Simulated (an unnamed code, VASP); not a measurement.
## LuTl2: VASP beside the unnamed code

```xyz
3
Lattice="5.1850 0.0000 0.0000 -2.5925 4.4903 0.0000 0.0000 0.0000 4.3488" Properties=species:S:1:pos:R:3 pbc="T T T"
Lu    0.0000    0.0000    0.0000
Tl    0.0000    2.9935    2.1744
Tl    2.5925    1.4968    2.1744
```

Change from the starting cell: species swapped into the HfBe2 type (P6/mmm, No. 191).

Alike in both runs: task relaxation of cell and atoms; functional PBE; k mesh 6 × 6 × 4; occupations gaussian, width 0.1 eV; no spin polarisation.

|  | VASP | unnamed code |
| --- | --- | --- |
| version | VASP 6.6.1 | unnamed code |
| potentials or method | VASP PAW PBE potentials, release 64 (Lu, Tl_d), cutoff 600 eV | scalar-relativistic, plane waves, PAW |
| valence electrons in the cell | 51 | 51 |

VASP gave:

```
gap on the k mesh at the Fermi level, each at its own relaxed structure (eV) : none
relaxed volume (Å³/atom)                                                     : 27.83
relaxed cell length with the largest relative difference (Å)                 : 3.139
```

**Question.** Estimate the unnamed code's values.

**Answer.** gap on the k mesh at the Fermi level, each at its own relaxed structure (eV): none; relaxed volume (Å³/atom): 27.86; relaxed cell length with the largest relative difference (Å): 3.255.

A gap of «none» marks a metal or a gap that the smearing closes.

The k mesh is coarse, so the values compare programs but aren't converged. Neither program's run includes spin-orbit coupling. Noted on VASP's run: the volume moved by over 15 %.

Run times:

|  | VASP | unnamed code |
| --- | --- | --- |
| wall time | not given | 55 s |
| run on | 1 core | 1 thread |
| processor | Intel Xeon Platinum 8488C (Sapphire Rapids) | Arm Neoverse V2 |
| launch command | `mpirun -np 1 vasp_std > vasp.out` | `dft run input.yaml --threads 1 --pin off --max-ram 2560MiB --backend cpu --events-out ev --progress --plain --runs-dir out` |

Each time is that of a single run on a host shared with other jobs, which can slow it. The unnamed code's time covers its whole relaxation, of 10 steps. The unnamed code was a development build.
